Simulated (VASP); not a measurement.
Set up this calculation in VASP 6.6.1, as the native input.

```yaml
Task: relaxation of cell and atoms
Functional: PBE
Potentials_or_basis: VASP PAW PBE potentials, release 64 (Ti_sv, W_sv, N)
Cutoff: 600 eV
k_mesh: 12 × 12 × 14
Occupations: gaussian, width 0.1 eV
Spin: no spin polarisation
Dipole_correction: no
Further_INCAR_settings: ALGO = Normal; EDIFF = 1e-07; IBRION = 2; EDIFFG = -0.01; NSW = 100; ISIF = 3
```

The structure of TiW2N3 lies in POSCAR:

```
TiW2N3
1.0
    4.9661777152      0.0000000000      0.0000000000
   -2.4830888576      4.3008360610      0.0000000000
    0.0000000000      0.0000000000      2.8229257778
Ti W N
1 2 3
Direct
    0.0000000000      0.0000000000      0.5000000000
    0.6666666667      0.3333333333      0.5000000000
    0.3333333333      0.6666666667      0.5000000000
    0.6674662504      0.0000000000      0.0000000000
    0.3325337496      0.3325337496      0.0000000000
    0.0000000000      0.6674662504      0.0000000000
```

One way to write it, as run:

INCAR

```
SYSTEM = TiW2N3
  ALGO = Normal
  EDIFF = 1E-7
  EDIFFG = -0.01
  ENCUT = 600
  GGA = PE
  IBRION = 2
  ISIF = 3
  ISMEAR = 0
  LASPH = .TRUE.
  LCHARG = .FALSE.
  LREAL = .FALSE.
  LWAVE = .FALSE.
  NELM = 100
  NSW = 100
  PREC = Accurate
  SIGMA = 0.1
```

KPOINTS

```
k-points
0
G
  12 12 14
  0 0 0
```

Potentials or basis: VASP PAW PBE potentials, release 64 (Ti_sv, W_sv, N).

Run with:

```sh
$ cat potpaw_PBE.64/Ti_sv/POTCAR potpaw_PBE.64/W_sv/POTCAR potpaw_PBE.64/N/POTCAR > POTCAR
$ mpirun -np 1 vasp_std > vasp.out
```

It gave:

* Relaxed volume: 10.08 Å³/atom
* Relaxed cell: a = 4.979 Å, b = 4.979 Å, c = 2.818 Å, α = 90.00°, β = 90.00°, γ = 120.00°
* Space group after relaxing (to 0.1 Å): P-62m (No. 189)
* Energy gained by relaxing: 0.3 meV/atom
* Ionic steps: 6
* Pressure after relaxing: 0.0 GPa
* Largest force after relaxing: 0.004 eV/Å
* Band gap on the k mesh: zero (an odd number of electrons rules out a gap without spin polarisation)

Caveat: spin-orbit coupling is left out, which moves the levels of the heavy elements; an odd number of electrons without spin polarisation forces a metal; a magnetic or distorted state may lie lower.

Wall time 12 min on 1 thread of Intel(R) Xeon(R) 6975P-C (Granite Rapids) (shared host), peak memory 0.46 GiB.
